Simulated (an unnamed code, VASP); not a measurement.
# Two plane-wave programs on TaSe2F

Contents of INCAR:

```
SYSTEM = TaSe2F
ALGO = Normal
EDIFF = 1E-6
ENCUT = 520
GGA = PE
ISIF = 2
ISMEAR = 0
ISPIN = 2
LASPH = .TRUE.
LCHARG = .FALSE.
LMAXMIX = 4
LORBIT = 11
LREAL = .FALSE.
LWAVE = .FALSE.
MAGMOM = 1 0 0 0
NBANDS = 27
NELM = 150
PREC = Accurate
SIGMA = 0.1
```

KPOINTS

```
k-points
0
G
  4 4 4
  0 0 0
```

Contents of POSCAR:

```
TaSe2F
1.0
    4.4405997500      0.0000000000      0.0000000000
    0.0000000000      4.4405997500      0.0000000000
    0.0000000000      0.0000000000      4.9066330600
Ta Se F
1 2 1
Direct
    0.5000000000      0.5000000000      0.0000000000
    0.0000000000      0.5000000000      0.0000000000
    0.5000000000      0.0000000000      0.0000000000
    0.5000000000      0.5000000000      0.5000000000
```

Input for the unnamed code:

```yaml
crystal:
  lattice:
    - [4.44059975, 0.0, 0.0]
    - [0.0, 4.44059975, 0.0]
    - [0.0, 0.0, 4.90663306]
  atoms:
    - { symbol: Ta, position: [0.5, 0.5, 0.0], spin: 1.0 }
    - { symbol: Se, position: [0.0, 0.5, 0.0] }
    - { symbol: Se, position: [0.5, 0.0, 0.0] }
    - { symbol: F, position: [0.5, 0.5, 0.5] }
basis:
  ecutwfc: 420
kpoints:
  mp_grid: { grid: [4, 4, 4] }
hamiltonian:
  xc: pbe
scf:
  occupations: { method: gaussian, width: 0.1 }
  lower_state_search: "off"
output:
  forces: true
  stress: true
  eigenvalues: true
  populations: true
magnetization:
  spin_polarized: true
```

Alike in both runs: task single point; functional PBE; k mesh 4 × 4 × 4; occupations gaussian, width 0.1 eV; collinear spin.

```csv
,VASP,unnamed code
version,VASP 6.6.1,unnamed code
potentials or method,"VASP PAW PBE potentials, release 64 (Ta_pv, Se, F)","scalar-relativistic, plane waves, PAW"
plane-wave cutoff (eV),520,420
valence electrons in the cell,30,52
```

```tsv
	VASP	unnamed code	unnamed code less VASP
gap on the k mesh at the Fermi level (eV)	none	none	-
pressure (GPa)	25.3	25.0	-0.31
traceless stress, the component that is largest in VASP (GPa)	-39.71	-39.46	+0.251
net moment per atom (μB)	0.00	0.00	-0.002
```

A gap of «none» marks a metal or a gap that the smearing closes. With one functional, cell and mesh, what is left measures potentials, basis and numerics. VASP's potentials hold 30 valence electrons a cell and the unnamed code's 52, so a difference there can come from the potentials and not from the codes. The unnamed code's warnings: seeded moment not kept.

Neither program's run includes spin-orbit coupling.

Cost of the runs:

|  | unnamed code | VASP |
| --- | --- | --- |
| wall time | 14 s | not given |
| run on | 1 thread | 1 core |
| processor | Arm Neoverse V2 | Intel Xeon Platinum 8259CL (Skylake/Cascade Lake) |
| launch command | `dft run input.yaml --threads 1 --pin off --max-ram 2048MiB --backend cpu --events-out ev --progress --plain --runs-dir out` | `mpirun -np 1 vasp_std > vasp.out` |

Each time is that of a single run on a shared host, so it is rough. A time includes anything else that the run computed. The unnamed code was a development build.
